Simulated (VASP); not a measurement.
A run of VASP 6.6.1 is set up as follows.

Contents of INCAR:

```
ALGO = Fast
EDIFF = 1E-7
ENCUT = 520
GGA = PE
ISIF = 2
ISMEAR = 0
LASPH = True
LCHARG = True
LELF = True
LREAL = False
LVHAR = True
LWAVE = False
NBANDS = 39
NELM = 80
PREC = Accurate
SIGMA = 0.1
```

File KPOINTS:

```
k-points
0
Gamma
  6 6 4
```

Contents of POSCAR:

```
CrCo2
1.0
    3.4769298417      0.0000000000      0.0000000000
    0.0000000000      3.4769298417      0.0000000000
    0.0000000000      0.0000000000      5.5952283310
Cr Co
2 4
Direct
    0.0000000000      0.5000000000      0.6771919259
    0.5000000000      0.0000000000      0.3228080741
    0.0000000000      0.0000000000      0.0000000000
    0.5000000000      0.5000000000      0.0000000000
    0.0000000000      0.5000000000      0.2974635148
    0.5000000000      0.0000000000      0.7025364852
```

Potentials or basis: VASP PAW PBE potentials, release 64 (Cr_pv, Co).

Run with:

```sh
$ cat potpaw_PBE.64/Cr_pv/POTCAR potpaw_PBE.64/Co/POTCAR > POTCAR
$ mpirun -np 1 vasp_std > vasp.out
```

(1) What does it give for the largest force?

(2) Estimate the band gap on the k mesh.

(3) Estimate the pressure.

Answers

(1) 0.054 eV/Å.

(2) zero (bands 30 and 31 overlap by 0.94 eV).

(3) -0.7 GPa.

Caveat: the run has no spin polarisation.

The PBE single point behind this (6 atoms in its input) took 63 s of wall time on one MPI rank of Intel Xeon 6975P-C (Granite Rapids). The host was shared with other jobs.
